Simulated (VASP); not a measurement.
# Al2O3 (R-3c) in VASP: single point with PBE

Aim: the single point of Al2O3 with PBE.

Everything below comes from runs of VASP 6.6.1. Logs are shortened: lines on timing, memory, paths and dates and some standing lists are left out, and cuts for length are marked.

### Step 1. The cell of the first run

Symmetry: R-3c, No. 167, trigonal system. The conventional cell has a = 4.760 Å, b = 4.760 Å, c = 12.996 Å, α = 90.00°, β = 90.00°, γ = 120.00°. Al (site symmetry 3) has 6 O at 1.86 to 1.97 Å within 2.5 Å. Within 2.9 Å of O (site symmetry 2) lie 4 Al at 1.86 to 1.97 Å and 12 O at 2.53 to 2.87 Å.

### Step 2. Single point, PBE

INCAR

```
PREC     = Accurate       # precision mode
ENCUT    = 520            # plane-wave cutoff, eV
EDIFF    = 1E-6           # SCF threshold, eV
ISMEAR   = -1             # smearing method
SIGMA    = 0.02           # smearing width, eV
LREAL    = False          # projectors in reciprocal space
LASPH    = True           # aspherical terms in the spheres
NELM     = 60             # most SCF steps
ALGO     = Normal         # electronic algorithm
ISIF     = 2              # what is computed and relaxed
LWAVE    = False          # write WAVECAR
LCHARG   = False          # write CHGCAR
GGA      = PE             # functional
NBANDS   = 35             # bands
```

KPOINTS

```
Automatic mesh
0
Gamma
  8 8 8
```

POSCAR

```
Al2O3
1.0
    2.3802500000      1.3742379782      4.3318666667
   -2.3802500000      1.3742379782      4.3318666667
    0.0000000000     -2.7484759565      4.3318666667
Al O
4 6
Direct
    0.3520823947      0.3520823947      0.3520823947
    0.1479176053      0.1479176053      0.1479176053
    0.6479176053      0.6479176053      0.6479176053
    0.8520823947      0.8520823947      0.8520823947
    0.5564629983      0.9435370017      0.2500000000
    0.2500000000      0.5564629983      0.9435370017
    0.9435370017      0.2500000000      0.5564629983
    0.4435370017      0.0564629983      0.7500000000
    0.7500000000      0.4435370017      0.0564629983
    0.0564629983      0.7500000000      0.4435370017
```

Potentials or basis: VASP PAW PBE potentials, release 64 (Al, O).

Command:

```sh
> cat potpaw_PBE.64/Al/POTCAR potpaw_PBE.64/O/POTCAR > POTCAR
> mpirun -np 1 vasp_std > vasp.out
```

OUTCAR:

```text
PREC = Accurate
   ENCUT = 520
   EDIFF = 1E-6
   ISMEAR = -1
   LREAL = False
   LASPH = True
   NELM = 60
   ISIF = 2
   GGA = PE

 ion  position               nearest neighbor table
   1  0.352  0.352  0.352-   9 1.86  10 1.86   8 1.86   7 1.97   5 1.97   6 1.97   2 2.65   3 2.79
                             3 2.79   3 2.79   2 3.22   2 3.22   2 3.22
   2  0.148  0.148  0.148-  10 1.86   9 1.86   8 1.86   6 1.97   5 1.97   7 1.97   1 2.65   4 2.79
                             4 2.79   4 2.79   1 3.22   1 3.22   1 3.22
   3  0.648  0.648  0.648-   6 1.86   7 1.86   5 1.86  10 1.97   8 1.97   9 1.97   4 2.65   1 2.79
                             1 2.79   1 2.79   4 3.22   4 3.22   4 3.22
   4  0.852  0.852  0.852-   7 1.86   6 1.86   5 1.86   9 1.97   8 1.97  10 1.97   3 2.65   2 2.79
                             2 2.79   2 2.79   3 3.22   3 3.22   3 3.22
   5  0.556  0.944  0.250-   3 1.86   4 1.86   1 1.97   2 1.97
   6  0.250  0.556  0.944-   3 1.86   4 1.86   2 1.97   1 1.97
   7  0.944  0.250  0.556-   4 1.86   3 1.86   1 1.97   2 1.97
   8  0.444  0.056  0.750-   1 1.86   2 1.86   3 1.97   4 1.97
   9  0.750  0.444  0.056-   1 1.86   2 1.86   4 1.97   3 1.97
  10  0.056  0.750  0.444-   2 1.86   1 1.86   3 1.97   4 1.97

  LATTYP: Found a trigonal (rhomboedric) cell.
 ALAT       =     5.1302230849
 COS(alpha) =     0.5694707703

  Lattice vectors:

 A1 = (   2.3802500000,   1.3742379782,   4.3318666667)
 A2 = (  -2.3802500000,   1.3742379782,   4.3318666667)
 A3 = (   0.0000000000,  -2.7484759565,   4.3318666667)

Analysis of symmetry for initial positions (statically):
=====================================================================
 Subroutine PRICEL returns:
 Original cell was already a primitive cell.

 Routine SETGRP: Setting up the symmetry group for a
 trigonal (rhombohedral) supercell.

 Subroutine GETGRP returns: Found 12 space group operations
 (whereof  6 operations were pure point group operations)
 out of a pool of 12 trial point group operations.

The static configuration has the point symmetry S_6 .
 The point group associated with its full space group is D_3d.

Analysis of symmetry for dynamics (positions and initial velocities):
=====================================================================
 Subroutine PRICEL returns:
 Original cell was already a primitive cell.

 Routine SETGRP: Setting up the symmetry group for a
 trigonal (rhombohedral) supercell.

 Subroutine GETGRP returns: Found 12 space group operations
 (whereof  6 operations were pure point group operations)
 out of a pool of 12 trial point group operations.

The dynamic configuration has the point symmetry S_6 .
 The point group associated with its full space group is D_3d.

 Subroutine INISYM returns: Found 12 space group operations
 (whereof  6 operations are pure point group operations),
 and found     1 'primitive' translations

----------------------------------------------------------------------------------------

                                     Primitive cell

  volume of cell :      85.0180

  direct lattice vectors                    reciprocal lattice vectors
     2.380250000  1.374237978  4.331866667     0.210061968  0.121279334  0.076949121
    -2.380250000  1.374237978  4.331866667    -0.210061968  0.121279334  0.076949121
     0.000000000 -2.748475957  4.331866667     0.000000000 -0.242558668  0.076949121

  length of vectors
     5.130223085  5.130223085  5.130223085     0.254471756  0.254471756  0.254471756

  position of ions in fractional coordinates (direct lattice)
     0.352082395  0.352082395  0.352082395
     0.147917605  0.147917605  0.147917605
     0.647917605  0.647917605  0.647917605
     0.852082395  0.852082395  0.852082395
     0.556462998  0.943537002  0.250000000
     0.250000000  0.556462998  0.943537002
     0.943537002  0.250000000  0.556462998
     0.443537002  0.056462998  0.750000000
     0.750000000  0.443537002  0.056462998
     0.056462998  0.750000000  0.443537002

  ion indices of the primitive-cell ions
   primitive index   ion index
                 1           1
                 2           2
                 3           3
                 4           4
                 5           5
                 6           6
                 7           7
                 8           8
                 9           9
                10          10

----------------------------------------------------------------------------------------

 KPOINTS: Automatic mesh

Automatic generation of k-mesh.
 Grid dimensions read from file:
 generate k-points for:    8    8    8

 Generating k-lattice:

  Cartesian coordinates                     Fractional coordinates (reciprocal lattice)
     0.026257746  0.015159917  0.009618640     0.125000000  0.000000000  0.000000000
    -0.026257746  0.015159917  0.009618640     0.000000000  0.125000000  0.000000000
     0.000000000 -0.030319833  0.009618640     0.000000000  0.000000000  0.125000000

  Length of vectors
     0.031808970  0.031808970  0.031808970

  Shift w.r.t. Gamma in fractional coordinates (k-lattice)
     0.000000000  0.000000000  0.000000000

 Subroutine IBZKPT returns following result:
 ===========================================

 Found     65 irreducible k-points:

 Following reciprocal coordinates:
            Coordinates               Weight
  0.000000  0.000000  0.000000      1.000000
  0.125000  0.000000 -0.000000      6.000000
  0.250000  0.000000 -0.000000      6.000000
  0.375000  0.000000  0.000000      6.000000
  0.500000  0.000000 -0.000000      3.000000
  0.125000  0.125000 -0.000000      6.000000
[... 16 lines left out ...]
  0.250000  0.125000  0.125000      6.000000
  0.375000  0.125000  0.125000      6.000000
 [... further k-points ...]
   k-points           NKPTS =     65   k-points in BZ     NKDIM =     65   number of bands    NBANDS=     35
   number of dos      NEDOS =    301   number of ions     NIONS =     10
   total plane-waves  NPLWV =  64000
   dimension x,y,z NGX =    40 NGY =   40 NGZ =   40
   dimension x,y,z NGXF=    80 NGYF=   80 NGZF=   80
   ions per type =               4   6
   NGX,Y,Z   is equivalent  to a cutoff of  12.96, 12.96, 12.96 a.u.
   NGXF,Y,Z  is equivalent  to a cutoff of  25.92, 25.92, 25.92 a.u.
 SYSTEM =  unknown system
   PREC   = accura    normal or accurate (medium, high low for compatibility)
   ISTART =      0    job   : 0-new  1-cont  2-samecut
   ICHARG =      2    charge: 1-file 2-atom 10-const
   ISPIN  =      1    spin polarized calculation?
   LNONCOLLINEAR =      F non collinear calculations
   LSORBIT =      F    spin-orbit coupling
   LASPH  =      T    aspherical Exc in radial PAW
   ENCUT  =  520.0 eV  38.22 Ry    6.18 a.u.   9.54  9.54  9.54*2*pi/ulx,y,z
   NELM   =     60;   NELMIN=  2; NELMDL= -5     # of ELM steps
   EDIFF  = 0.1E-05   stopping-criterion for ELM
   LREAL  =      F    real-space projection
   EDIFFG = 0.1E-04   stopping-criterion for IOM
   NSW    =      0    number of steps for IOM
   IBRION =     -1    ionic relax: 0-MD 1-quasi-New 2-CG
   NFREE  =      0    steps in history (QN), initial steepest desc. (CG)
   ISIF   =      2    stress and relaxation
   ISYM   =      2    0-nonsym 1-usesym 2-fastsym
   POTIM  = 0.5000    time-step for ionic-motion
   TEBEG  =    0.0;   TEEND  =   0.0 temperature during run
   PSTRESS=    0.0 pullay stress
   NELECT =      48.0000    total number of electrons
   NUPDOWN=      -1.0000    fix difference up-down
   EMIN   =  10.00;   EMAX   =-10.00  energy-range for DOS
   EFERMI =   0.00;   METHOD = LEGACY
   ISMEAR =    -1;   SIGMA  =   0.02  broadening in eV -4-tet -1-fermi 0-gaus
   EFERMI_NEDOS =   21; number of points for ismear=-14 and -15
   IALGO  =     38    algorithm
   IMIX   =      4    mixing-type and parameters
     AMIX     =   0.40;   BMIX     =  1.00
     AMIX_MAG =   1.60;   BMIX_MAG =  1.00
  volume/ion in A,a.u.               =       8.50        57.37
  Fermi-wavevector in a.u.,A,eV,Ry     =   1.353064  2.556920 24.909299  1.830782
  Thomas-Fermi vector in A             =   2.480350
   LORBIT       =      0    0 simple, 1 ext, 2 COOP (PROOUT), +10 PAW based schemes
   GGA     = PE    functional components
[... 5 lines left out ...]
 non-spin polarized calculation
  energy-cutoff  :      520.00
  volume of cell :       85.02
 maximum number of plane-waves:      2308
 NGX is ok and might be reduce to    40

 number of electron      48.0000013 magnetization

 Free energy of the ion-electron system (eV)
  ---------------------------------------------------
  ext. energy  EPLUGINS =         0.00000000
  ---------------------------------------------------
  free energy    TOTEN  =       -74.75253270 eV

  energy without entropy =      -74.75253270  energy(sigma->0) =      -74.75253270

 E-fermi :   6.5793     XC(G=0): -11.6853

 val. band max:        6.1375860898   @ k =   0.0000   0.0000   0.0000
 cond. band min:      12.3583058301   @ k =   0.0000   0.0000   0.0000
 fundamental gap:      6.2207197403
 Fermi energy:         6.5792742676

 k-point     1 :       0.0000    0.0000    0.0000
  band No.  band energies     occupation
      1     -13.1050      2.00000
      2     -10.7713      2.00000
      3     -10.4911      2.00000
      4     -10.4911      2.00000
      5     -10.1747      2.00000
      6     -10.1747      2.00000
[... 27 lines left out ...]
     34      19.7054      0.00000
     35      20.7878      0.00000

 k-point     2 :       0.1250    0.0000   -0.0000
  band No.  band energies     occupation
      1     -13.0238      2.00000
      2     -10.7993      2.00000
      3     -10.5517      2.00000
      4     -10.5087      2.00000
      5     -10.2146      2.00000
      6     -10.1790      2.00000
[... 27 lines left out ...]
     34      19.3224      0.00000
     35      20.6860      0.00000
[... 796 lines left out ...]
     34      19.4264      0.00000
     35      20.4328      0.00000

 k-point    24 :       0.3750    0.1250    0.1250
  band No.  band energies     occupation
      1     -12.6377      2.00000
      2     -11.1691      2.00000
      3     -10.7433      2.00000
      4     -10.4268      2.00000
      5     -10.4262      2.00000
      6     -10.1361      2.00000
[... 27 lines left out ...]
     34      19.4177      0.00000
     35      19.9608      0.00000

 [... further k-points ...]

------------------------ aborting loop because EDIFF is reached ----------------------------------------

  FORCE on cell =-STRESS in cart. coord.  units (eV):
  Direction    XX          YY          ZZ          XY          YZ          ZX
  --------------------------------------------------------------------------------------
  -------------------------------------------------------------------------------------
  Total        3.9297701      3.9297701      3.6195999     -0.0000000     -0.0000000      0.0000000
  in kB       74.0571288     74.0571288     68.2119234     -0.0000000     -0.0000000      0.0000000
  external PRESSURE =      72.1087270 kB  Pullay stress =       0.0000000 kB

 VOLUME and BASIS-vectors are now :
 -----------------------------------------------------------------------------
  energy-cutoff  :      520.00
  volume of cell :       85.02
      direct lattice vectors                 reciprocal lattice vectors
     2.380250000  1.374237978  4.331866667     0.210061968  0.121279334  0.076949121
    -2.380250000  1.374237978  4.331866667    -0.210061968  0.121279334  0.076949121
     0.000000000 -2.748475957  4.331866667     0.000000000 -0.242558668  0.076949121

 POSITION                                       TOTAL-FORCE (eV/Angst)
 -----------------------------------------------------------------------------------
      0.00000     -0.00000      4.57552        -0.000000      0.000000     -0.004512
      0.00000     -0.00000      1.92228        -0.000000     -0.000000      0.004512
      0.00000     -0.00000      8.42008        -0.000000     -0.000000      0.004512
      0.00000     -0.00000     11.07332        -0.000000      0.000000     -0.004512
     -0.92133      1.37424      7.58077         0.001385      0.000000     -0.000000
     -0.72946     -1.48502      7.58077        -0.000692      0.001199     -0.000000
      1.65079      0.11078      7.58077        -0.000692     -0.001199     -0.000000
      0.92133     -1.37424      5.41483        -0.001385      0.000000     -0.000000
      0.72946      1.48502      5.41483         0.000692     -0.001199     -0.000000
     -1.65079     -0.11078      5.41483         0.000692      0.001199     -0.000000
 -----------------------------------------------------------------------------------
    total drift:                               -0.000000      0.000000      0.000000

  FREE ENERGIE OF THE ION-ELECTRON SYSTEM (eV)
  ---------------------------------------------------
  free  energy   TOTEN  =       -74.7525326988 eV

  energy  without entropy=      -74.7525326988  energy(sigma->0) =      -74.75253270
```

It took 4 min on 1 thread of Intel Xeon Platinum 8375C at 2.90GHz (Ice Lake), shared host; peak memory 0.31 GiB.

Results:

- Free energy: -74.7525 eV
- Pressure: 7.2 GPa
- Largest force: 0.005 eV/Å
- Band gap on the k mesh: 6.22 eV

Forces in eV/Å, atoms in the order of the input:
```
Al   0.000  0.000 -0.005
Al   0.000  0.000  0.005
Al   0.000  0.000  0.005
Al   0.000  0.000 -0.005
O    0.001  0.000  0.000
O   -0.001  0.001  0.000
O   -0.001 -0.001  0.000
O   -0.001  0.000  0.000
O    0.001 -0.001  0.000
O    0.001  0.001  0.000
```

Caveat: the cell stands under pressure.
